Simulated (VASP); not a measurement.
# Ti3C2 (R-3m) in VASP: a series of runs

The runs below take Ti3C2 through single point, with r2SCAN.

Everything below comes from runs of VASP 6.6.1. Logs are shortened: lines on timing, memory, paths and dates and some standing lists are left out, and cuts for length are marked.

### 1 The cell of the first run

Symmetry: R-3m, No. 166, trigonal system. The conventional cell has a = 3.072 Å, b = 3.072 Å, c = 22.131 Å, α = 90.00°, β = 90.00°, γ = 120.00°. Within 3.1 Å of Ti (site symmetry -3m) lie 6 C at 2.20 Å and 12 Ti at 2.97 to 3.07 Å. Within 2.8 Å of Ti (site symmetry 3m) lie 3 C at 2.08 Å. C (site symmetry 3m) has 6 Ti at 2.08 to 2.20 Å within 2.8 Å.

### 2 Single point, r2SCAN

POSCAR

```
Ti3C2
1.0
    1.5361633256      0.8869043096      7.3770026286
   -1.5361633256      0.8869043096      7.3770026286
    0.0000000000     -1.7738086192      7.3770026286
Ti C
3 2
Direct
    0.0000000000      0.0000000000      0.0000000000
    0.2256272184      0.2256272184      0.2256272184
    0.7743727816      0.7743727816      0.7743727816
    0.3917713611      0.3917713611      0.3917713611
    0.6082286389      0.6082286389      0.6082286389
```

INCAR.step1

```
  PREC = Accurate
  ENCUT = 660
  ISMEAR = 0
  SIGMA = 0.1
  LREAL = F
  LASPH = T
  NELM = 120
  NBANDS = 30
  GGA = PE
  ALGO = Normal
  EDIFF = 1E-5
  LWAVE = T
  LCHARG = F
  GGA_COMPAT = F
```

INCAR.step2

```
  PREC = Accurate
  ENCUT = 660
  EDIFF = 1E-6
  ISMEAR = 0
  SIGMA = 0.1
  LREAL = F
  LASPH = T
  NELM = 120
  ALGO = Normal
  ISIF = 2
  LWAVE = F
  LCHARG = F
  METAGGA = R2SCAN
  LMIXTAU = T
  NBANDS = 30
  ISTART = 1
  GGA_COMPAT = F
```

KPOINTS

```
Automatic mesh
0
Gamma
  6 6 6
```

Potentials or basis: VASP PAW PBE potentials, release 64 (Ti_sv, C).

The run is started by

```sh
$ cat potpaw_PBE.64/Ti_sv/POTCAR potpaw_PBE.64/C/POTCAR > POTCAR
$ cp INCAR.step1 INCAR
$ mpirun -np 1 vasp_std > vasp.out
$ cp INCAR.step2 INCAR
$ mpirun -np 1 vasp_std > vasp.out
```

OUTCAR:

```text
PREC = Accurate
   ENCUT = 660
   EDIFF = 1E-6
   ISMEAR = 0
   LREAL = F
   LASPH = T
   NELM = 120
   ISIF = 2
   METAGGA = R2SCAN
   ISTART = 1

 ion  position               nearest neighbor table
   1  0.000  0.000  0.000-   5 2.20   5 2.20   4 2.20   4 2.20   5 2.20   4 2.20
   2  0.226  0.226  0.226-   5 2.08   5 2.08   5 2.08
   3  0.774  0.774  0.774-   4 2.08   4 2.08   4 2.08
   4  0.392  0.392  0.392-   3 2.08   3 2.08   3 2.08   1 2.20   1 2.20   1 2.20
   5  0.608  0.608  0.608-   2 2.08   2 2.08   2 2.08   1 2.20   1 2.20   1 2.20

  LATTYP: Found a trigonal (rhomboedric) cell.
 ALAT       =     7.5872633274
 COS(alpha) =     0.9180149876

  Lattice vectors:

 A1 = (   1.5361633256,   0.8869043096,   7.3770026286)
 A2 = (  -1.5361633256,   0.8869043096,   7.3770026286)
 A3 = (   0.0000000000,  -1.7738086192,   7.3770026286)

Analysis of symmetry for initial positions (statically):
=====================================================================
 Subroutine PRICEL returns:
 Original cell was already a primitive cell.

 Routine SETGRP: Setting up the symmetry group for a
 trigonal (rhombohedral) supercell.

 Subroutine GETGRP returns: Found 12 space group operations
 (whereof 12 operations were pure point group operations)
 out of a pool of 12 trial point group operations.

The static configuration has the point symmetry D_3d.

Analysis of symmetry for dynamics (positions and initial velocities):
=====================================================================
 Subroutine PRICEL returns:
 Original cell was already a primitive cell.

 Routine SETGRP: Setting up the symmetry group for a
 trigonal (rhombohedral) supercell.

 Subroutine GETGRP returns: Found 12 space group operations
 (whereof 12 operations were pure point group operations)
 out of a pool of 12 trial point group operations.

The dynamic configuration has the point symmetry D_3d.

 Subroutine INISYM returns: Found 12 space group operations
 (whereof 12 operations are pure point group operations),
 and found     1 'primitive' translations

----------------------------------------------------------------------------------------

                                     Primitive cell

  volume of cell :      60.3039

  direct lattice vectors                    reciprocal lattice vectors
     1.536163326  0.886904310  7.377002629     0.325486224  0.187919559  0.045185470
    -1.536163326  0.886904310  7.377002629    -0.325486224  0.187919559  0.045185470
     0.000000000 -1.773808619  7.377002629     0.000000000 -0.375839118  0.045185470

  length of vectors
     7.587263327  7.587263327  7.587263327     0.378545597  0.378545597  0.378545597

  position of ions in fractional coordinates (direct lattice)
     0.000000000  0.000000000  0.000000000
     0.225627218  0.225627218  0.225627218
     0.774372782  0.774372782  0.774372782
     0.391771361  0.391771361  0.391771361
     0.608228639  0.608228639  0.608228639

  ion indices of the primitive-cell ions
   primitive index   ion index
                 1           1
                 2           2
                 3           3
                 4           4
                 5           5

----------------------------------------------------------------------------------------

 KPOINTS: Automatic mesh

Automatic generation of k-mesh.
 Grid dimensions read from file:
 generate k-points for:    6    6    6

 Generating k-lattice:

  Cartesian coordinates                     Fractional coordinates (reciprocal lattice)
     0.054247704  0.031319926  0.007530912     0.166666667  0.000000000  0.000000000
    -0.054247704  0.031319926  0.007530912     0.000000000  0.166666667  0.000000000
     0.000000000 -0.062639853  0.007530912     0.000000000  0.000000000  0.166666667

  Length of vectors
     0.063090933  0.063090933  0.063090933

  Shift w.r.t. Gamma in fractional coordinates (k-lattice)
     0.000000000  0.000000000  0.000000000

 Subroutine IBZKPT returns following result:
 ===========================================

 Found     32 irreducible k-points:

 Following reciprocal coordinates:
            Coordinates               Weight
  0.000000  0.000000  0.000000      1.000000
  0.166667 -0.000000 -0.000000      6.000000
  0.333333  0.000000 -0.000000      6.000000
  0.500000  0.000000  0.000000      3.000000
  0.166667  0.166667 -0.000000      6.000000
  0.333333  0.166667  0.000000     12.000000
[... 16 lines left out ...]
  0.500000  0.500000  0.166667      6.000000
 -0.333333  0.500000  0.166667     12.000000
 [... further k-points ...]
   k-points           NKPTS =     32   k-points in BZ     NKDIM =     32   number of bands    NBANDS=     30
   number of dos      NEDOS =    301   number of ions     NIONS =      5
   total plane-waves  NPLWV = 262144
   dimension x,y,z NGX =    64 NGY =   64 NGZ =   64
   dimension x,y,z NGXF=   128 NGYF=  128 NGZF=  128
   ions per type =               3   2
   NGX,Y,Z   is equivalent  to a cutoff of  14.02, 14.02, 14.02 a.u.
   NGXF,Y,Z  is equivalent  to a cutoff of  28.05, 28.05, 28.05 a.u.
 SYSTEM =  unknown system
   PREC   = accura    normal or accurate (medium, high low for compatibility)
   ISTART =      1    job   : 0-new  1-cont  2-samecut
   ICHARG =      0    charge: 1-file 2-atom 10-const
   ISPIN  =      1    spin polarized calculation?
   LNONCOLLINEAR =      F non collinear calculations
   LSORBIT =      F    spin-orbit coupling
   LASPH  =      T    aspherical Exc in radial PAW
   ENCUT  =  660.0 eV  48.51 Ry    6.96 a.u.  15.89 15.89 15.89*2*pi/ulx,y,z
   NELM   =    120;   NELMIN=  2; NELMDL=  0     # of ELM steps
   EDIFF  = 0.1E-05   stopping-criterion for ELM
   LREAL  =      F    real-space projection
   EDIFFG = 0.1E-04   stopping-criterion for IOM
   NSW    =      0    number of steps for IOM
   IBRION =     -1    ionic relax: 0-MD 1-quasi-New 2-CG
   NFREE  =      0    steps in history (QN), initial steepest desc. (CG)
   ISIF   =      2    stress and relaxation
   ISYM   =      2    0-nonsym 1-usesym 2-fastsym
   POTIM  = 0.5000    time-step for ionic-motion
   TEBEG  =    0.0;   TEEND  =   0.0 temperature during run
   PSTRESS=    0.0 pullay stress
   NELECT =      44.0000    total number of electrons
   NUPDOWN=      -1.0000    fix difference up-down
   EMIN   =  10.00;   EMAX   =-10.00  energy-range for DOS
   EFERMI =   0.00;   METHOD = LEGACY
   ISMEAR =     0;   SIGMA  =   0.10  broadening in eV -4-tet -1-fermi 0-gaus
   EFERMI_NEDOS =   21; number of points for ismear=-14 and -15
   IALGO  =     38    algorithm
   IMIX   =      4    mixing-type and parameters
     AMIX     =   0.40;   BMIX     =  1.00
     AMIX_MAG =   1.60;   BMIX_MAG =  1.00
  volume/ion in A,a.u.               =      12.06        81.39
  Fermi-wavevector in a.u.,A,eV,Ry     =   1.473818  2.785113 29.553764  2.172140
  Thomas-Fermi vector in A             =   2.588665
   LORBIT       =      0    0 simple, 1 ext, 2 COOP (PROOUT), +10 PAW based schemes
   METAGGA = R2SCAN    functional components
   LHFCALC =     F    Hartree Fock is set to
   AEXX    =    0.0000 exact exchange contribution
   IVDW    =     0    specifies the selected vdW correction
   LEPSILON=     F    determine dielectric tensor
   LRPA    =     F    only Hartree local field effects (RPA)
 non-spin polarized calculation
 Gauss-broadening in eV      SIGMA  =   0.10
  energy-cutoff  :      660.00
  volume of cell :       60.30
 maximum number of plane-waves:      2342
   NGX = 31   NGY = 31   NGZ = 31

 number of electron      44.0000000 magnetization

 Free energy of the ion-electron system (eV)
  ---------------------------------------------------
  ext. energy  EPLUGINS =         0.00000000
  ---------------------------------------------------
  free energy    TOTEN  =       -62.99786905 eV

  energy without entropy =      -62.98014285  energy(sigma->0) =      -62.98900595

 E-fermi :   8.7164     XC(G=0): -12.9749

 val. band max:        8.7084577803   @ k =   0.5000   0.3333   0.0000
 cond. band min:       8.7211691002   @ k =   0.3333   0.1667   0.1667
 fundamental gap:      0.0127113200
 Fermi energy:         8.7163852201

 k-point     1 :       0.0000    0.0000    0.0000
  band No.  band energies     occupation
      1     -50.4064      2.00000
      2     -50.3019      2.00000
      3     -50.2955      2.00000
      4     -25.8342      2.00000
      5     -25.6636      2.00000
      6     -25.4324      2.00000
[... 22 lines left out ...]
     29      11.7224      0.00000
     30      11.7224      0.00000

 k-point     2 :       0.1667   -0.0000   -0.0000
  band No.  band energies     occupation
      1     -50.3911      2.00000
      2     -50.2929      2.00000
      3     -50.2843      2.00000
      4     -25.8119      2.00000
      5     -25.6656      2.00000
      6     -25.5015      2.00000
[... 22 lines left out ...]
     29      11.6783      0.00000
     30      11.7842      0.00000

 k-point     3 :       0.3333    0.0000   -0.0000
  band No.  band energies     occupation
      1     -50.3599      2.00000
      2     -50.2728      2.00000
      3     -50.2642      2.00000
      4     -25.7943      2.00000
      5     -25.7650      2.00000
      6     -25.6146      2.00000
[... 22 lines left out ...]
     29      11.9473      0.00000
     30      12.0826      0.00000

 k-point     4 :       0.5000    0.0000    0.0000
  band No.  band energies     occupation
      1     -50.3439      2.00000
      2     -50.2613      2.00000
      3     -50.2558      2.00000
      4     -25.8558      2.00000
      5     -25.8072      2.00000
      6     -25.7014      2.00000
[... 22 lines left out ...]
     29      12.1665      0.00000
     30      12.1935      0.00000

 k-point     5 :       0.1667    0.1667   -0.0000
  band No.  band energies     occupation
      1     -50.3909      2.00000
      2     -50.2951      2.00000
      3     -50.2823      2.00000
      4     -25.8166      2.00000
      5     -25.6619      2.00000
      6     -25.4915      2.00000
[... 22 lines left out ...]
     29      11.6931      0.00000
     30      11.7013      0.00000
[... 526 lines left out ...]
     29      12.2703      0.00000
     30      12.4157      0.00000

 k-point    22 :      -0.1667    0.3333    0.1667
  band No.  band energies     occupation
      1     -50.3439      2.00000
      2     -50.2619      2.00000
      3     -50.2551      2.00000
      4     -25.8205      2.00000
      5     -25.7636      2.00000
      6     -25.6717      2.00000
[... 22 lines left out ...]
     29      12.2862      0.00000
     30      12.4133      0.00000

 k-point    23 :       0.5000    0.5000    0.1667
  band No.  band energies     occupation
      1     -50.3592      2.00000
      2     -50.2778      2.00000
      3     -50.2598      2.00000
      4     -25.7802      2.00000
      5     -25.7697      2.00000
      6     -25.6315      2.00000
[... 22 lines left out ...]
     29      12.0663      0.00000
     30      12.1180      0.00000

 k-point    24 :      -0.3333    0.5000    0.1667
  band No.  band energies     occupation
      1     -50.3438      2.00000
      2     -50.2633      2.00000
      3     -50.2539      2.00000
      4     -25.8177      2.00000
      5     -25.7474      2.00000
      6     -25.6766      2.00000
[... 22 lines left out ...]
     29      12.1586      0.00000
     30      12.4230      0.00000

 [... further k-points ...]

------------------------ aborting loop because EDIFF is reached ----------------------------------------

  FORCE on cell =-STRESS in cart. coord.  units (eV):
  Direction    XX          YY          ZZ          XY          YZ          ZX
  --------------------------------------------------------------------------------------
  -------------------------------------------------------------------------------------
  Total        0.2759607      0.2759607      0.2741178      0.0000000      0.0000000      0.0000000
  in kB        7.3318313      7.3318313      7.2828696      0.0000000      0.0000000      0.0000000
  external PRESSURE =       7.3155107 kB  Pullay stress =       0.0000000 kB

 VOLUME and BASIS-vectors are now :
 -----------------------------------------------------------------------------
  energy-cutoff  :      660.00
  volume of cell :       60.30
      direct lattice vectors                 reciprocal lattice vectors
     1.536163326  0.886904310  7.377002629     0.325486224  0.187919559  0.045185470
    -1.536163326  0.886904310  7.377002629    -0.325486224  0.187919559  0.045185470
     0.000000000 -1.773808619  7.377002629     0.000000000 -0.375839118  0.045185470

 POSITION                                       TOTAL-FORCE (eV/Angst)
 -----------------------------------------------------------------------------------
      0.00000      0.00000      0.00000         0.000000      0.000000     -0.000000
      0.00000      0.00000      4.99336         0.000000     -0.000000     -0.101824
      0.00000      0.00000     17.13765         0.000000      0.000000      0.101824
      0.00000      0.00000      8.67030         0.000000      0.000000     -0.033166
      0.00000      0.00000     13.46071         0.000000      0.000000      0.033166
 -----------------------------------------------------------------------------------
    total drift:                               -0.000000      0.000000     -0.000000

  FREE ENERGIE OF THE ION-ELECTRON SYSTEM (eV)
  ---------------------------------------------------
  free  energy   TOTEN  =       -62.9978690488 eV

  energy  without entropy=      -62.9801428453  energy(sigma->0) =      -62.98900595
```

Run time: 32 min. Hardware: 1 thread of AMD EPYC 7R13 (Zen 3), shared host; peak memory 0.64 GiB.

What came out:

- Free energy: -62.9979 eV
- Pressure: 0.7 GPa
- Largest force: 0.102 eV/Å
- Band gap on the k mesh: zero (bands 22 and 23 overlap by 1.23 eV)

Forces in eV/Å, atoms in the order of the input:
```
Ti   0.000  0.000  0.000
Ti   0.000  0.000 -0.102
Ti   0.000  0.000  0.102
C    0.000  0.000 -0.033
C    0.000  0.000  0.033
```

Caveat: the k points lie up to 0.40 Å⁻¹ apart, too coarse for converged energies and pressures of a metal; the PAW data sets were made with another functional, which shifts forces and pressure a little.

### 3 Single point, r2SCAN

This run uses another cell than the first one, of 12.41 Å³/atom.

POSCAR

```
Ti3C2
1.0
    1.5692828746      0.9060258901      7.2744221514
   -1.5692828746      0.9060258901      7.2744221514
    0.0000000000     -1.8120517802      7.2744221514
Ti C
3 2
Direct
    0.0000000000      0.0000000000      0.0000000000
    0.2095000000      0.2095000000      0.2095000000
    0.7905000000      0.7905000000      0.7905000000
    0.4000000000      0.4000000000      0.4000000000
    0.6000000000      0.6000000000      0.6000000000
```

INCAR.step1

```
SYSTEM = Ti3C2
  PREC = Accurate
  ENCUT = 660
  ISMEAR = 0
  SIGMA = 0.1
  LREAL = .FALSE.
  LASPH = .TRUE.
  NELM = 120
  NBANDS = 30
  GGA = PE
  ALGO = Normal
  EDIFF = 1E-5
  LWAVE = .TRUE.
  LCHARG = .FALSE.
  GGA_COMPAT = .FALSE.
```

INCAR.step2

```
SYSTEM = Ti3C2
  PREC = Accurate
  ENCUT = 660
  EDIFF = 1E-6
  ISMEAR = 0
  SIGMA = 0.1
  LREAL = .FALSE.
  LASPH = .TRUE.
  NELM = 120
  ALGO = Normal
  ISIF = 2
  LWAVE = .FALSE.
  LCHARG = .FALSE.
  METAGGA = R2SCAN
  LMIXTAU = .TRUE.
  NBANDS = 30
  ISTART = 1
  GGA_COMPAT = .FALSE.
```

KPOINTS

```
regular mesh
0
G
  6 6 6
  0 0 0
```

Potentials or basis: VASP PAW PBE potentials, release 64 (Ti_sv, C).

The run is started by

```sh
$ cat potpaw_PBE.64/Ti_sv/POTCAR potpaw_PBE.64/C/POTCAR > POTCAR
$ cp INCAR.step1 INCAR
$ mpirun -np 1 vasp_std > vasp.out
$ cp INCAR.step2 INCAR
$ mpirun -np 1 vasp_std > vasp.out
```

Run time: 24 min. Hardware: 1 thread of AMD EPYC 7R13 (Zen 3), shared host; peak memory 0.63 GiB.

Results (log left out):

| Quantity | Value |
| --- | --- |
| Free energy | -60.9804 eV |
| Pressure | -15.3 GPa |
| Largest force | 5.321 eV/Å |
| Band gap on the k mesh | zero (bands 22 and 23 overlap by 1.29 eV) |

Forces in eV/Å, atoms in the order of the input:
```
Ti   0.000  0.000  0.000
Ti   0.000  0.000  5.321
Ti   0.000  0.000 -5.321
C    0.000  0.000 -0.550
C    0.000  0.000  0.550
```

Stress tensor (GPa, compression positive):
```
-13.53   0.00   0.00
  0.00 -13.53   0.00
  0.00   0.00 -18.77
```

Levels at points of the mesh, in eV from the Fermi level:
| k point | band 18 | band 19 | band 20 | band 21 | band 22 | band 23 | band 24 | band 25 | band 26 | band 27 |
| --- | --- | --- | --- | --- | --- | --- | --- | --- | --- | --- |
| (0.00, 0.00, 0.00) | -1.81 | -0.47 | -0.47 | -0.42 | 1.02 | 1.02 | 1.68 | 1.68 | 1.87 | 1.87 |
| (0.50, 0.00, 0.00) | -2.73 | -2.00 | -0.69 | -0.65 | -0.63 | 0.93 | 1.01 | 1.53 | 3.03 | 3.07 |
| (0.50, 0.50, 0.00) | -2.20 | -1.75 | -1.38 | -1.21 | -0.70 | 1.06 | 1.90 | 2.67 | 2.75 | 3.02 |
| (0.50, 0.50, 0.50) | -1.54 | -1.03 | -1.03 | -0.09 | 0.88 | 0.88 | 1.72 | 2.12 | 2.12 | 2.88 |

Caveat: the k points lie up to 0.39 Å⁻¹ apart, too coarse for converged energies and pressures of a metal; the PAW data sets were made with another functional, which shifts forces and pressure a little.

The gap in the log of VASP goes by the Fermi energy; the results here count the filled bands.